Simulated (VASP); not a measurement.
# AlC (F-43m) in VASP: single point with r2SCAN

Aim: the single point of AlC with r2SCAN.

Program: VASP 6.6.1. These are calculated values, not measurements. Logs are shortened: lines on timing, memory, paths and dates and some standing lists are left out, and cuts for length are marked.

## (1) The cell of the first run

Symmetry: F-43m, No. 216, cubic system. The conventional cell has a = 4.760 Å, b = 4.760 Å, c = 4.760 Å, α = 90.00°, β = 90.00°, γ = 90.00°. Al (site symmetry -43m) has 4 C at 2.06 Å within 2.7 Å. Within 2.7 Å of C (site symmetry -43m) lie 4 Al at 2.06 Å.

## (2) Single point, r2SCAN

The input, POSCAR:

```
AlC
1.0
    0.0000000000      2.3798130000      2.3798130000
    2.3798130000      0.0000000000      2.3798130000
    2.3798130000      2.3798130000      0.0000000000
Al C
1 1
Direct
    0.0000000000      0.0000000000      0.0000000000
    0.2500000000      0.2500000000      0.2500000000
```

The input, INCAR.step1:

```
PREC = Accurate
ENCUT = 660
ISMEAR = 0
SIGMA = 0.0263
LREAL = F
LASPH = T
NELM = 120
NBANDS = 10
GGA = PE
ALGO = Normal
EDIFF = 1E-5
LWAVE = T
LCHARG = F
GGA_COMPAT = F
```

The input, INCAR.step2:

```
PREC = Accurate
ENCUT = 660
EDIFF = 1E-6
ISMEAR = 0
SIGMA = 0.0263
LREAL = F
LASPH = T
NELM = 120
ALGO = Normal
ISIF = 2
LWAVE = F
LCHARG = F
METAGGA = R2SCAN
LMIXTAU = T
NBANDS = 10
ISTART = 1
GGA_COMPAT = F
```

The input, KPOINTS:

```
regular mesh
0
Gamma
  9 9 9
```

Potentials or basis: VASP PAW PBE potentials, release 64 (Al, C).

On the command line:

```bash
> cat potpaw_PBE.64/Al/POTCAR potpaw_PBE.64/C/POTCAR > POTCAR
> cp INCAR.step1 INCAR
> mpirun -np 1 vasp_std > vasp.out
> cp INCAR.step2 INCAR
> mpirun -np 1 vasp_std > vasp.out
```

OUTCAR:

```text
PREC = Accurate
   ENCUT = 660
   EDIFF = 1E-6
   ISMEAR = 0
   LREAL = F
   LASPH = T
   NELM = 120
   ISIF = 2
   METAGGA = R2SCAN
   ISTART = 1

 ion  position               nearest neighbor table
   1  0.000  0.000  0.000-   2 2.06   2 2.06   2 2.06   2 2.06
   2  0.250  0.250  0.250-   1 2.06   1 2.06   1 2.06   1 2.06

  LATTYP: Found a face centered cubic cell.
 ALAT       =     4.7596260000

  Lattice vectors:

 A1 = (   0.0000000000,   2.3798130000,   2.3798130000)
 A2 = (   2.3798130000,   0.0000000000,   2.3798130000)
 A3 = (   2.3798130000,   2.3798130000,   0.0000000000)

Analysis of symmetry for initial positions (statically):
=====================================================================
 Subroutine PRICEL returns:
 Original cell was already a primitive cell.

 Routine SETGRP: Setting up the symmetry group for a
 face centered cubic supercell.

 Subroutine GETGRP returns: Found 24 space group operations
 (whereof 24 operations were pure point group operations)
 out of a pool of 48 trial point group operations.

The static configuration has the point symmetry T_d .

Analysis of symmetry for dynamics (positions and initial velocities):
=====================================================================
 Subroutine PRICEL returns:
 Original cell was already a primitive cell.

 Routine SETGRP: Setting up the symmetry group for a
 face centered cubic supercell.

 Subroutine GETGRP returns: Found 24 space group operations
 (whereof 24 operations were pure point group operations)
 out of a pool of 48 trial point group operations.

The dynamic configuration has the point symmetry T_d .

 Subroutine INISYM returns: Found 24 space group operations
 (whereof 24 operations are pure point group operations),
 and found     1 'primitive' translations

----------------------------------------------------------------------------------------

                                     Primitive cell

  volume of cell :      26.9562

  direct lattice vectors                    reciprocal lattice vectors
     0.000000000  2.379813000  2.379813000    -0.210100542  0.210100542  0.210100542
     2.379813000  0.000000000  2.379813000     0.210100542 -0.210100542  0.210100542
     2.379813000  2.379813000  0.000000000     0.210100542  0.210100542 -0.210100542

  length of vectors
     3.365563821  3.365563821  3.365563821     0.363904813  0.363904813  0.363904813

  position of ions in fractional coordinates (direct lattice)
     0.000000000  0.000000000  0.000000000
     0.250000000  0.250000000  0.250000000

  ion indices of the primitive-cell ions
   primitive index   ion index
                 1           1
                 2           2

----------------------------------------------------------------------------------------

 KPOINTS: regular mesh

Automatic generation of k-mesh.
 Grid dimensions read from file:
 generate k-points for:    9    9    9

 Generating k-lattice:

  Cartesian coordinates                     Fractional coordinates (reciprocal lattice)
    -0.023344505  0.023344505  0.023344505     0.111111111  0.000000000  0.000000000
     0.023344505 -0.023344505  0.023344505     0.000000000  0.111111111  0.000000000
     0.023344505  0.023344505 -0.023344505     0.000000000  0.000000000  0.111111111

  Length of vectors
     0.040433868  0.040433868  0.040433868

  Shift w.r.t. Gamma in fractional coordinates (k-lattice)
     0.000000000  0.000000000  0.000000000

 Subroutine IBZKPT returns following result:
 ===========================================

 Found     35 irreducible k-points:

 Following reciprocal coordinates:
            Coordinates               Weight
  0.000000  0.000000  0.000000      1.000000
  0.111111  0.000000  0.000000      8.000000
  0.222222  0.000000  0.000000      8.000000
  0.333333  0.000000  0.000000      8.000000
  0.444444  0.000000  0.000000      8.000000
  0.111111  0.111111  0.000000      6.000000
[... 16 lines left out ...]
 -0.333333  0.333333  0.000000     12.000000
  0.444444  0.444444  0.000000      6.000000
 [... further k-points ...]
   k-points           NKPTS =     35   k-points in BZ     NKDIM =     35   number of bands    NBANDS=     10
   number of dos      NEDOS =    301   number of ions     NIONS =      2
   total plane-waves  NPLWV =  21952
   dimension x,y,z NGX =    28 NGY =   28 NGZ =   28
   dimension x,y,z NGXF=    56 NGYF=   56 NGZF=   56
   ions per type =               1   1
   NGX,Y,Z   is equivalent  to a cutoff of  13.83, 13.83, 13.83 a.u.
   NGXF,Y,Z  is equivalent  to a cutoff of  27.66, 27.66, 27.66 a.u.
 SYSTEM =  unknown system
   PREC   = accura    normal or accurate (medium, high low for compatibility)
   ISTART =      1    job   : 0-new  1-cont  2-samecut
   ICHARG =      0    charge: 1-file 2-atom 10-const
   ISPIN  =      1    spin polarized calculation?
   LNONCOLLINEAR =      F non collinear calculations
   LSORBIT =      F    spin-orbit coupling
   LASPH  =      T    aspherical Exc in radial PAW
   ENCUT  =  660.0 eV  48.51 Ry    6.96 a.u.   7.05  7.05  7.05*2*pi/ulx,y,z
   NELM   =    120;   NELMIN=  2; NELMDL=  0     # of ELM steps
   EDIFF  = 0.1E-05   stopping-criterion for ELM
   LREAL  =      F    real-space projection
   EDIFFG = 0.1E-04   stopping-criterion for IOM
   NSW    =      0    number of steps for IOM
   IBRION =     -1    ionic relax: 0-MD 1-quasi-New 2-CG
   NFREE  =      0    steps in history (QN), initial steepest desc. (CG)
   ISIF   =      2    stress and relaxation
   ISYM   =      2    0-nonsym 1-usesym 2-fastsym
   POTIM  = 0.5000    time-step for ionic-motion
   TEBEG  =    0.0;   TEEND  =   0.0 temperature during run
   PSTRESS=    0.0 pullay stress
   NELECT =       7.0000    total number of electrons
   NUPDOWN=      -1.0000    fix difference up-down
   EMIN   =  10.00;   EMAX   =-10.00  energy-range for DOS
   EFERMI =   0.00;   METHOD = LEGACY
   ISMEAR =     0;   SIGMA  =   0.03  broadening in eV -4-tet -1-fermi 0-gaus
   EFERMI_NEDOS =   21; number of points for ismear=-14 and -15
   IALGO  =     38    algorithm
   IMIX   =      4    mixing-type and parameters
     AMIX     =   0.40;   BMIX     =  1.00
     AMIX_MAG =   1.60;   BMIX_MAG =  1.00
  volume/ion in A,a.u.               =      13.48        90.95
  Fermi-wavevector in a.u.,A,eV,Ry     =   1.044451  1.973726 14.842291  1.090878
  Thomas-Fermi vector in A             =   2.179204
   LORBIT       =      0    0 simple, 1 ext, 2 COOP (PROOUT), +10 PAW based schemes
   METAGGA = R2SCAN    functional components
   LHFCALC =     F    Hartree Fock is set to
   AEXX    =    0.0000 exact exchange contribution
   IVDW    =     0    specifies the selected vdW correction
   LEPSILON=     F    determine dielectric tensor
   LRPA    =     F    only Hartree local field effects (RPA)
 non-spin polarized calculation
 Gauss-broadening in eV      SIGMA  =   0.03
  energy-cutoff  :      660.00
  volume of cell :       26.96
 maximum number of plane-waves:      1049
   NGX = 15   NGY = 15   NGZ = 15

 number of electron       7.0000000 magnetization

 Free energy of the ion-electron system (eV)
  ---------------------------------------------------
  ext. energy  EPLUGINS =         0.00000000
  ---------------------------------------------------
  free energy    TOTEN  =       -15.48920347 eV

  energy without entropy =      -15.48724333  energy(sigma->0) =      -15.48822340

 E-fermi :   4.2352     XC(G=0): -10.4987

 val. band max:        4.2344539637   @ k =   0.4444   0.2222   0.1111
 cond. band min:       4.2368146957   @ k =  -0.3333   0.2222   0.0000
 fundamental gap:      0.0023607320
 Fermi energy:         4.2352364739

 k-point     1 :       0.0000    0.0000    0.0000
  band No.  band energies     occupation
      1      -8.2682      2.00000
      2       5.1298      0.00000
      3       5.1298      0.00000
      4       5.1298      0.00000
      5       9.8985      0.00000
      6      14.3509      0.00000
      7      14.3509      0.00000
      8      14.3509      0.00000
      9      19.6904      0.00000
     10      19.6904      0.00000

 k-point     2 :       0.1111    0.0000    0.0000
  band No.  band energies     occupation
      1      -8.0824      2.00000
      2       4.2023      1.92383
      3       5.0425      0.00000
      4       5.0425      0.00000
      5      10.4997      0.00000
      6      14.1664      0.00000
      7      14.5476      0.00000
      8      14.5476      0.00000
      9      18.6440      0.00000
     10      18.6440      0.00000

 k-point     3 :       0.2222    0.0000    0.0000
  band No.  band energies     occupation
      1      -7.5492      2.00000
      2       2.3551      2.00000
      3       4.8399      0.00000
      4       4.8399      0.00000
      5      11.1896      0.00000
      6      14.1330      0.00000
      7      14.6263      0.00000
      8      14.6263      0.00000
      9      18.2845      0.00000
     10      18.2845      0.00000

 k-point     4 :       0.3333    0.0000    0.0000
  band No.  band energies     occupation
      1      -6.7688      2.00000
      2       0.4877      2.00000
      3       4.6362      0.00000
      4       4.6362      0.00000
      5      11.2419      0.00000
      6      14.1434      0.00000
      7      14.1434      0.00000
      8      14.4254      0.00000
      9      19.5966      0.00000
     10      19.5966      0.00000

 k-point     5 :       0.4444    0.0000    0.0000
  band No.  band energies     occupation
      1      -6.0550      2.00000
      2      -0.8161      2.00000
      3       4.5157      0.00000
      4       4.5157      0.00000
      5      11.1298      0.00000
      6      13.7401      0.00000
      7      13.7401      0.00000
      8      14.5251      0.00000
      9      20.4226      0.00000
     10      21.6818      0.00000

 k-point     6 :       0.1111    0.1111    0.0000
  band No.  band energies     occupation
      1      -8.0205      2.00000
      2       4.3079      0.00009
      3       4.8076      0.00000
      4       4.8076      0.00000
      5      10.6968      0.00000
      6      13.6602      0.00000
      7      14.8771      0.00000
      8      14.8771      0.00000
      9      17.0584      0.00000
     10      20.0229      0.00000
[... 183 lines left out ...]
 k-point    21 :       0.4444    0.3333    0.0000
  band No.  band energies     occupation
      1      -5.6712      2.00000
      2       0.4376      2.00000
      3       2.7937      2.00000
      4       3.3102      2.00000
      5       8.7715      0.00000
      6      11.9712      0.00000
      7      16.7571      0.00000
      8      17.7559      0.00000
      9      18.5085      0.00000
     10      23.5929      0.00000

 k-point    22 :      -0.4444    0.3333    0.0000
  band No.  band energies     occupation
      1      -5.2381      2.00000
      2       0.1454      2.00000
      3       1.6955      2.00000
      4       3.4248      2.00000
      5       9.2161      0.00000
      6      13.0879      0.00000
      7      16.6480      0.00000
      8      17.1941      0.00000
      9      18.3574      0.00000
     10      22.1951      0.00000

 k-point    23 :      -0.3333    0.3333    0.0000
  band No.  band energies     occupation
      1      -5.3101      2.00000
      2       0.3385      2.00000
      3       1.1559      2.00000
      4       3.7701      2.00000
      5      10.0398      0.00000
      6      14.0375      0.00000
      7      16.1650      0.00000
      8      16.3208      0.00000
      9      18.4193      0.00000
     10      20.1057      0.00000

 k-point    24 :       0.4444    0.4444    0.0000
  band No.  band energies     occupation
      1      -5.2961      2.00000
      2      -0.0586      2.00000
      3       3.0824      2.00000
      4       3.0824      2.00000
      5       7.8709      0.00000
      6      11.2365      0.00000
      7      18.0008      0.00000
      8      18.7496      0.00000
      9      18.7496      0.00000
     10      24.7403      0.00000

 [... further k-points ...]

------------------------ aborting loop because EDIFF is reached ----------------------------------------

  FORCE on cell =-STRESS in cart. coord.  units (eV):
  Direction    XX          YY          ZZ          XY          YZ          ZX
  --------------------------------------------------------------------------------------
  -------------------------------------------------------------------------------------
  Total       -1.7459615     -1.7459615     -1.7459615      0.0000000      0.0000000     -0.0000000
  in kB     -103.7735663   -103.7735663   -103.7735663      0.0000000      0.0000000     -0.0000000
  external PRESSURE =    -103.7735663 kB  Pullay stress =       0.0000000 kB

 VOLUME and BASIS-vectors are now :
 -----------------------------------------------------------------------------
  energy-cutoff  :      660.00
  volume of cell :       26.96
      direct lattice vectors                 reciprocal lattice vectors
     0.000000000  2.379813000  2.379813000    -0.210100542  0.210100542  0.210100542
     2.379813000  0.000000000  2.379813000     0.210100542 -0.210100542  0.210100542
     2.379813000  2.379813000  0.000000000     0.210100542  0.210100542 -0.210100542

 POSITION                                       TOTAL-FORCE (eV/Angst)
 -----------------------------------------------------------------------------------
      0.00000      0.00000      0.00000         0.000000      0.000000      0.000000
      1.18991      1.18991      1.18991        -0.000000     -0.000000     -0.000000
 -----------------------------------------------------------------------------------
    total drift:                                0.000000      0.000000      0.000000

  FREE ENERGIE OF THE ION-ELECTRON SYSTEM (eV)
  ---------------------------------------------------
  free  energy   TOTEN  =       -15.4892034691 eV

  energy  without entropy=      -15.4872433306  energy(sigma->0) =      -15.48822340
```

Run time: 48 s. Hardware: 1 thread of Intel Xeon (Emerald Rapids), shared host; peak memory 0.16 GiB.

What came out:

```
Free energy            : -15.4892 eV
Pressure               : -10.4 GPa
Band gap on the k mesh : zero (an odd number of electrons rules out a gap without spin polarisation)
```

Caveat: the cell stands under tension; the PAW data sets were made with another functional, which shifts forces and pressure a little; an odd number of electrons without spin polarisation forces a metal; a magnetic or distorted state may lie lower.
